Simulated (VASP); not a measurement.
# Mg12InO12 in VASP: single point with PBEsol

Aim: the single point of Mg12InO12 with PBEsol.

Program: VASP 6.6.1. These are calculated values, not measurements. Logs are shortened: lines on timing, memory, paths and dates and some standing lists are left out, and cuts for length are marked.

**1. The cell of the first run**

The cell holds a slab with vacuum, 25 atoms: a = 5.964 Å, b = 5.964 Å, c = 18.087 Å, α = 90.00°, β = 90.00°, γ = 60.00°.

**2. Single point, PBEsol, collinear spin**

The input, INCAR:

```
ALGO     = Normal         # electronic algorithm
EDIFF    = 1E-7           # SCF threshold, eV
ENCUT    = 520            # plane-wave cutoff, eV
GGA      = PS             # functional
ISIF     = 2              # what is computed and relaxed
ISMEAR   = -1             # smearing method
ISPIN    = 2              # spin polarisation
LASPH    = True           # aspherical terms in the spheres
LCHARG   = False          # write CHGCAR
LORBIT   = 11             # projections on sites
LREAL    = Auto         
LWAVE    = False          # write WAVECAR
MAGMOM   = 0 0 0 0 0 0 0 0 0 0 0 0 0 0 0 0 0 0 0 0 0 0 0 0 1 # initial moments
NBANDS   = 76             # bands
NELM     = 150            # most SCF steps
PREC     = Accurate       # precision mode
SIGMA    = 0.05           # smearing width, eV
```

The input, KPOINTS:

```
k-points
0
Gamma
  2 2 1
```

The input, POSCAR:

```
Mg12InO12
1.0
    5.9637390000      0.0000000000      0.0000000000
    2.9818690000      5.1647490000      0.0000000000
    0.0000000000      0.0000000000     18.0867150000
Mg O In
12 12 1
Direct
    0.0000000000      0.0000000000      0.0552892000
    0.0000000000      0.5000000000      0.0552892000
    0.5000000000      0.0000000000      0.0552892000
    0.5000000000      0.5000000000      0.0552892000
    0.6666223578      0.6666909612      0.1945742489
    0.6644427260      0.1677874142      0.1967180340
    0.1676971355      0.6645696264      0.1967099581
    0.1676986288      0.1677473685      0.1967246615
    0.3331021063      0.3334578252      0.3454210943
    0.3465129216      0.8267357280      0.3282821180
    0.8266090638      0.3465582121      0.3282303679
    0.8266718333      0.8268356424      0.3282283014
    0.3333333000      0.8333333000      0.1225951000
    0.3333333000      0.3333333000      0.1225951000
    0.8333333000      0.8333333000      0.1225951000
    0.8333333000      0.3333333000      0.1225951000
    0.0002873037      0.4998669174      0.2562569123
   -0.0000760300      0.0000382504      0.2554309575
    0.4997987946      0.4999261866      0.2562443439
    0.4998097006      0.0002854819      0.2562380874
    0.6788585717      0.1605800282      0.3884652542
    0.6667234944      0.6666485167      0.3859895891
    0.1603822796      0.1604972546      0.3885215727
    0.1603835369      0.6791514235      0.3885318306
    0.9996866165      0.0001875378      0.4517172419
```

Potentials or basis: VASP PAW PBE potentials, release 64 (Mg, O, In_d).

Started as:

```bash
cat potpaw_PBE.64/Mg/POTCAR potpaw_PBE.64/O/POTCAR potpaw_PBE.64/In_d/POTCAR > POTCAR
mpirun -np 1 vasp_std > vasp.out
```

OUTCAR:

```text
EDIFF = 1E-7
   ENCUT = 520
   GGA = PS
   ISIF = 2
   ISMEAR = -1
   ISPIN = 2
   LASPH = True
   LORBIT = 11
   LREAL = Auto
   NELM = 150
   PREC = Accurate

 ion  position               nearest neighbor table
   1  0.000  0.000  0.055-  16 2.11  13 2.11  15 2.11   2 2.98   2 2.98   4 2.98   4 2.98   3 2.98
                             3 2.98   7 3.09   8 3.09   6 3.09
   2  0.000  0.500  0.055-  15 2.11  14 2.11  16 2.11   1 2.98   1 2.98   3 2.98   3 2.98   4 2.98
                             4 2.98   5 3.05   7 3.08   8 3.08
   3  0.500  0.000  0.055-  14 2.11  15 2.11  13 2.11   4 2.98   4 2.98   2 2.98   2 2.98   1 2.98
                             1 2.98   5 3.05   6 3.08   8 3.08
   4  0.500  0.500  0.055-  13 2.11  16 2.11  14 2.11   3 2.98   3 2.98   1 2.98   1 2.98   2 2.98
                             2 2.98   5 3.05   6 3.08   7 3.08
   5  0.667  0.667  0.195-  20 2.05  19 2.05  17 2.05  13 2.16  15 2.16  16 2.16  11 2.93  12 2.93
                            10 2.93   7 2.98   8 2.98   6 2.98   6 2.98   8 2.98   7 2.98   3 3.05
   6  0.664  0.168  0.197-  20 2.03  19 2.03  18 2.03  14 2.17  16 2.19  15 2.19  11 2.96  12 2.96
                             7 2.96   8 2.96   5 2.98   5 2.98   8 3.00   7 3.00   4 3.08   3 3.08
   7  0.168  0.665  0.197-  19 2.03  17 2.03  18 2.03  14 2.17  15 2.19  13 2.19  12 2.96  10 2.96
                             6 2.96   8 2.96   5 2.98   5 2.98   8 3.00   6 3.00   2 3.08   4 3.08
   8  0.168  0.168  0.197-  20 2.03  17 2.03  18 2.03  14 2.17  16 2.19  13 2.19  11 2.96  10 2.96
                             6 2.96   7 2.96   5 2.98   5 2.98   7 3.00   6 3.00   2 3.08   3 3.08
   9  0.333  0.333  0.345-  21 1.95  23 1.95  24 1.95  17 2.36  19 2.36  20 2.36  12 3.00  11 3.00
                            10 3.00  10 3.00  11 3.00  12 3.00   8 3.19   7 3.19   6 3.19
  10  0.347  0.827  0.328-  22 1.96  24 2.04  23 2.04  19 2.13  20 2.13  18 2.22  25 2.86  11 2.86
                            12 2.86   5 2.93   8 2.96   7 2.96   9 3.00   9 3.00  12 3.10  11 3.10
  11  0.827  0.347  0.328-  22 1.96  21 2.04  23 2.04  19 2.13  17 2.13  18 2.22  25 2.86  10 2.86
                            12 2.86   5 2.93   6 2.96   8 2.96   9 3.00   9 3.00  12 3.10  10 3.10
  12  0.827  0.827  0.328-  22 1.96  21 2.04  24 2.04  20 2.13  17 2.13  18 2.22  25 2.86  10 2.86
                            11 2.86   5 2.93   6 2.96   7 2.96   9 3.00   9 3.00  11 3.10  10 3.10
  13  0.333  0.833  0.123-   4 2.11   1 2.11   3 2.11   5 2.16   7 2.19   8 2.19
  14  0.333  0.333  0.123-   3 2.11   2 2.11   4 2.11   6 2.17   7 2.17   8 2.17
  15  0.833  0.833  0.123-   2 2.11   3 2.11   1 2.11   5 2.16   7 2.19   6 2.19
  16  0.833  0.333  0.123-   1 2.11   4 2.11   2 2.11   5 2.16   8 2.19   6 2.19
  17  0.000  0.500  0.256-   8 2.03   7 2.03   5 2.05  12 2.13  11 2.13   9 2.36
  18  1.000  0.000  0.255-   8 2.03   6 2.03   7 2.03  12 2.22  11 2.22  10 2.22
  19  0.500  0.500  0.256-   7 2.03   6 2.03   5 2.05  11 2.13  10 2.13   9 2.36
  20  0.500  0.000  0.256-   8 2.03   6 2.03   5 2.05  12 2.13  10 2.13   9 2.36
  21  0.679  0.161  0.388-   9 1.95  25 2.01  11 2.04  12 2.04
  22  0.667  0.667  0.386-  11 1.96  10 1.96  12 1.96
  23  0.160  0.160  0.389-   9 1.95  25 2.01  10 2.04  11 2.04
  24  0.160  0.679  0.389-   9 1.95  25 2.01  10 2.04  12 2.04
  25  1.000  0.000  0.452-  21 2.01  23 2.01  24 2.01  11 2.86  12 2.86  10 2.86

  LATTYP: Found a hexagonal cell.
 ALAT       =     5.9637383382
 C/A-ratio  =     3.0327814492

  Lattice vectors:

 A1 = (  -2.9818690000,  -5.1647490000,   0.0000000000)
 A2 = (   5.9637390000,   0.0000000000,   0.0000000000)
 A3 = (   0.0000000000,   0.0000000000,  18.0867150000)

Analysis of symmetry for initial positions (statically):
=====================================================================
 Subroutine PRICEL returns:
 Original cell was already a primitive cell.

 Routine SETGRP: Setting up the symmetry group for a
 hexagonal supercell.

 Subroutine GETGRP returns: Found  1 space group operations
 (whereof  1 operations were pure point group operations)
 out of a pool of 24 trial point group operations.

The static configuration has the point symmetry C_1 .

Analysis of symmetry for dynamics (positions and initial velocities):
=====================================================================
 Subroutine PRICEL returns:
 Original cell was already a primitive cell.

 Routine SETGRP: Setting up the symmetry group for a
 hexagonal supercell.

 Subroutine GETGRP returns: Found  1 space group operations
 (whereof  1 operations were pure point group operations)
 out of a pool of 24 trial point group operations.

The dynamic configuration has the point symmetry C_1 .

Analysis of structural, dynamic, and magnetic symmetry:
=====================================================================
 Subroutine PRICEL returns:
 Original cell was already a primitive cell.

 Routine SETGRP: Setting up the symmetry group for a
 hexagonal supercell.

 Subroutine GETGRP returns: Found  1 space group operations
 (whereof  1 operations were pure point group operations)
 out of a pool of 24 trial point group operations.

The overall configuration has the point symmetry C_1 .
[... 113 lines left out ...]
   NGXF,Y,Z  is equivalent  to a cutoff of  26.76, 26.76, 25.74 a.u.
 SYSTEM =  unknown system
   PREC   = accura    normal or accurate (medium, high low for compatibility)
   ISTART =      0    job   : 0-new  1-cont  2-samecut
   ICHARG =      2    charge: 1-file 2-atom 10-const
   ISPIN  =      2    spin polarized calculation?
   LNONCOLLINEAR =      F non collinear calculations
   LSORBIT =      F    spin-orbit coupling
   LASPH  =      T    aspherical Exc in radial PAW
   ENCUT  =  520.0 eV  38.22 Ry    6.18 a.u.  11.09 11.09 33.63*2*pi/ulx,y,z
   NELM   =    150;   NELMIN=  2; NELMDL= -5     # of ELM steps
   EDIFF  = 0.1E-06   stopping-criterion for ELM
   LREAL  =      T    real-space projection
   EDIFFG = 0.1E-05   stopping-criterion for IOM
   NSW    =      0    number of steps for IOM
   IBRION =     -1    ionic relax: 0-MD 1-quasi-New 2-CG
   NFREE  =      0    steps in history (QN), initial steepest desc. (CG)
   ISIF   =      2    stress and relaxation
   ISYM   =      2    0-nonsym 1-usesym 2-fastsym
   POTIM  = 0.5000    time-step for ionic-motion
   TEBEG  =    0.0;   TEEND  =   0.0 temperature during run
   PSTRESS=    0.0 pullay stress
   NELECT =     109.0000    total number of electrons
   NUPDOWN=      -1.0000    fix difference up-down
   EMIN   =  10.00;   EMAX   =-10.00  energy-range for DOS
   EFERMI =   0.00;   METHOD = LEGACY
   ISMEAR =    -1;   SIGMA  =   0.05  broadening in eV -4-tet -1-fermi 0-gaus
   EFERMI_NEDOS =   21; number of points for ismear=-14 and -15
   IALGO  =     38    algorithm
   IMIX   =      4    mixing-type and parameters
     AMIX     =   0.40;   BMIX     =  1.00
     AMIX_MAG =   1.60;   BMIX_MAG =  1.00
  volume/ion in A,a.u.               =      22.28       150.38
  Fermi-wavevector in a.u.,A,eV,Ry     =   0.950403  1.796001 12.289679  0.903266
  Thomas-Fermi vector in A             =   2.078777
   LORBIT       =     11    0 simple, 1 ext, 2 COOP (PROOUT), +10 PAW based schemes
   GGA     = PS    functional components
   LHFCALC =     F    Hartree Fock is set to
   AEXX    =    0.0000 exact exchange contribution
   IVDW    =     0    specifies the selected vdW correction
   LEPSILON=     F    determine dielectric tensor
   LRPA    =     F    only Hartree local field effects (RPA)
 spin polarized calculation
  energy-cutoff  :      520.00
  volume of cell :      557.09
 maximum number of plane-waves:     15020
 NGX is ok and might be reduce to    48

 number of electron     109.0000015 magnetization       0.4670561

 Free energy of the ion-electron system (eV)
  ---------------------------------------------------
  ext. energy  EPLUGINS =         0.00000000
  ---------------------------------------------------
  free energy    TOTEN  =      -138.32844463 eV

  energy without entropy =     -138.27104314  energy(sigma->0) =     -138.29974389

 E-fermi :  -0.4041     XC(G=0):  -6.1374

 val. band max:       -0.4884902494   @ k =   0.5000   0.5000   0.0000
 cond. band min:      -0.3678560522   @ k =   0.0000   0.0000   0.0000
 fundamental gap:      0.1206341972
 Fermi energy:        -0.4041495459

 spin component 1

 k-point     1 :       0.0000    0.0000    0.0000
  band No.  band energies     occupation
      1     -19.0542      1.00000
      2     -18.1884      1.00000
      3     -18.1348      1.00000
      4     -18.1319      1.00000
      5     -18.1318      1.00000
      6     -17.6239      1.00000
[... 265 lines left out ...]
     65       5.3510      0.00000
     66       5.8479      0.00000
 Fermi energy:        -0.4041495459

 spin component 2

 k-point     1 :       0.0000    0.0000    0.0000
  band No.  band energies     occupation
      1     -19.0528      1.00000
      2     -18.1588      1.00000
      3     -18.1332      1.00000
      4     -18.1313      1.00000
      5     -18.1312      1.00000
      6     -17.5834      1.00000
[... 265 lines left out ...]
     65       5.3360      0.00000
     66       5.8412      0.00000
 [bands above 66 left out]

------------------------ aborting loop because EDIFF is reached ----------------------------------------

  FORCE on cell =-STRESS in cart. coord.  units (eV):
  Direction    XX          YY          ZZ          XY          YZ          ZX
  --------------------------------------------------------------------------------------
  -------------------------------------------------------------------------------------
  Total        7.8991704      7.9091613     -5.0104965      0.0067969     -0.0042168      0.0062000
  in kB       22.7177084     22.7464417    -14.4099941      0.0195478     -0.0121273      0.0178309
  external PRESSURE =      10.3513853 kB  Pullay stress =       0.0000000 kB

 VOLUME and BASIS-vectors are now :
 -----------------------------------------------------------------------------
  energy-cutoff  :      520.00
  volume of cell :      557.09
      direct lattice vectors                 reciprocal lattice vectors
     5.963739000  0.000000000  0.000000000     0.167680041 -0.096810109  0.000000000
     2.981869000  5.164749000  0.000000000     0.000000000  0.193620251  0.000000000
     0.000000000  0.000000000 18.086715000     0.000000000  0.000000000  0.055289200

 POSITION                                       TOTAL-FORCE (eV/Angst)
 -----------------------------------------------------------------------------------
      0.00000      0.00000      1.00000        -0.000364      0.000395      0.965778
      1.49093      2.58237      1.00000         0.017517     -0.010228      0.907633
      2.98187      0.00000      1.00000        -0.000413      0.020943      0.907640
      4.47280      2.58237      1.00000        -0.018196     -0.010136      0.907371
      5.96355      3.44329      3.51921         0.000808      0.000032     -0.015035
      4.46288      0.86658      3.55798         0.000865     -0.000739     -0.020508
[... 17 lines left out ...]
      2.98163      3.50765      7.02726        -0.001251     -0.065764     -0.074950
      5.96243      0.00097      8.17008         0.010286     -0.007188      0.170614
 -----------------------------------------------------------------------------------
    total drift:                                0.007968     -0.005232      0.012467

  FREE ENERGIE OF THE ION-ELECTRON SYSTEM (eV)
  ---------------------------------------------------
  free  energy   TOTEN  =      -138.3284446268 eV

  energy  without entropy=     -138.2710431444  energy(sigma->0) =     -138.29974389

 total charge

# of ion       s       p       d       tot
------------------------------------------
    1        0.182   0.145   0.043   0.370
    2        0.183   0.146   0.043   0.371
    3        0.183   0.146   0.043   0.371
    4        0.183   0.146   0.043   0.371
    5        0.153   0.184   0.081   0.418
    6        0.153   0.184   0.082   0.418
[... 17 lines left out ...]
   24        1.554   3.487   0.000   5.042
   25        0.770   0.678  10.020  11.468
--------------------------------------------------
tot         21.312  44.761  10.858  76.930

 magnetization (x)

# of ion       s       p       d       tot
------------------------------------------
    1        0.000   0.000   0.000   0.000
    2        0.000   0.000   0.000   0.000
    3        0.000   0.000   0.000   0.000
    4        0.000   0.000   0.000   0.000
    5       -0.000  -0.000  -0.000  -0.000
    6       -0.000   0.000   0.000   0.000
[... 17 lines left out ...]
   24       -0.000   0.029   0.000   0.029
   25       -0.005  -0.005   0.001  -0.009
--------------------------------------------------
tot         -0.004   0.392   0.006   0.394
```

Wall time 23 min (1 thread of Intel Xeon (Emerald Rapids), shared host); peak memory 1 GiB.

Results:

```yaml
Free_energy: -138.3284 eV
Largest_force: 0.966 eV/Å
Net_moment: 0.47 μB per cell
Site_moments: Mg +0.00, -0.00 (each value once); O +0.00, -0.00, +0.03, +0.30 (each value once); In -0.01 μB
Valence_electrons_inside_the_program's_atomic_spheres: Mg 0.37, 0.42, 0.40, 0.44 (each value once); O 5.04, 5.05, 5.08, 5.07, 4.97 (each value once); In 11.47
```

Forces in eV/Å, atoms in the order of the input:
```
Mg   0.000  0.000  0.966
Mg   0.018 -0.010  0.908
Mg   0.000  0.021  0.908
Mg  -0.018 -0.010  0.907
Mg   0.001  0.000 -0.015
Mg   0.001 -0.001 -0.021
Mg   0.000  0.001 -0.019
Mg  -0.001  0.000 -0.021
Mg   0.000  0.000  0.009
Mg  -0.024  0.016 -0.021
Mg   0.003 -0.028 -0.019
Mg   0.022  0.012 -0.018
O    0.036 -0.021 -0.902
O   -0.001  0.001 -0.887
O   -0.037 -0.021 -0.902
O   -0.001  0.043 -0.901
O   -0.016  0.009  0.010
O   -0.001  0.000  0.027
O    0.013  0.008  0.010
O   -0.001 -0.016  0.012
O   -0.057  0.033 -0.073
O    0.000  0.001  0.020
O    0.056  0.034 -0.074
O   -0.001 -0.066 -0.075
In   0.010 -0.007  0.171
```

Caveat: the k points lie up to 0.61 Å⁻¹ apart; there is no dipole correction, which matters where the two faces differ; the PAW data sets were made with another functional, which shifts forces and pressure a little; spin-orbit coupling is left out, which moves the levels of the heavy elements.
